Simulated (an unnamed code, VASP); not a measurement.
**SrO: VASP beside the unnamed code**

Contents of POSCAR:

```
SrO
1.0
    3.1507526206      0.0478875509      0.0478875509
    0.0478875509      3.1507526206      0.0478875509
    0.0478875509      0.0478875509      3.1507526206
Sr O
1 1
Direct
    0.0000000000      0.0000000000      0.0000000000
    0.5000000000      0.5000000000      0.5000000000
```

File INCAR.step1:

```
SYSTEM = SrO
  ALGO = Normal
  EDIFF = 1E-5
  ENCUT = 520
  GGA = PE
  ISIF = 2
  ISMEAR = 0
  LASPH = .True.
  LCHARG = .False.
  LREAL = .False.
  LWAVE = .True.
  NBANDS = 15
  NELM = 100
  PREC = Accurate
  SIGMA = 0.01
```

INCAR.step2

```
SYSTEM = SrO
  ALGO = Normal
  EDIFF = 1E-6
  ENCUT = 520
  GGA = PE
  HFSCREEN = 0.2079
  ISIF = 2
  ISMEAR = 0
  ISTART = 1
  LASPH = .True.
  LCHARG = .False.
  LHFCALC = .True.
  LREAL = .False.
  LWAVE = .False.
  NBANDS = 15
  NELM = 100
  PREC = Accurate
  PRECFOCK = Normal
  SIGMA = 0.01
```

The input KPOINTS:

```
k-points
0
Gamma
  6 6 6
  0 0 0
```

Input for the unnamed code:

```yaml
crystal:
  lattice:
    - [3.1507526206, 0.0478875509, 0.0478875509]
    - [0.0478875509, 3.1507526206, 0.0478875509]
    - [0.0478875509, 0.0478875509, 3.1507526206]
  atoms:
    - { symbol: Sr, position: [0.0, 0.0, 0.0] }
    - { symbol: O, position: [0.5, 0.5, 0.5] }
kpoints:
  mp_grid: { grid: [6, 6, 6] }
  band_path:
    path:
      - [0.0, 0.0, 0.0]
      - [0.0, 0.5, 0.0]
      - [0.5, 0.5, 0.0]
      - [0.5, 0.5, 0.5]
      - [0.0, 0.5, 0.5]
    npoints: 1
hamiltonian:
  xc: hse06
scf:
  occupations: { method: fixed }
  n_extra_bands: 4
output:
  forces: true
  stress: true
  eigenvalues: true
```

Change from the starting cell: shear_111 strain +4.6%.

Alike in both runs: task single point; functional HSE06; k mesh 6 × 6 × 6; no spin polarisation.

|  | VASP | unnamed code |
| --- | --- | --- |
| version | VASP 6.6.1 | unnamed code |
| potentials or method | VASP PAW PBE potentials, release 64 (Sr_sv, O) | plane waves, PAW |
| plane-wave cutoff (eV) | 520 | 420 |
| occupations | gaussian, width 0.01 eV | fixed |
| valence electrons in the cell | 16 | 16 |

The unnamed code gave:

```
gap on the k mesh at the Fermi level (eV)                     : 4.33
pressure (GPa)                                                : -4.1
traceless stress, the component that is largest in VASP (GPa) : 0.39
```

**Question.** Estimate VASP's values.

**Answer.** gap on the k mesh at the Fermi level (eV): 4.27; pressure (GPa): -3.4; traceless stress, the component that is largest in VASP (GPa): 0.35.

The unnamed code's warnings: stress exchange threshold loose, stress scf threshold loose.

Cost of the runs:

- unnamed code: 37 s of wall time on 4 threads (processor not recorded), started by `dft run input.yaml --threads 4 --pin off --max-ram 3686MiB --backend cpu --events-out ev --progress --plain --runs-dir out`.

Each time is that of a single run on a host shared with other jobs, which can slow it. A time includes anything else that the run computed. The unnamed code was a development build. These times show the scale of the cost.
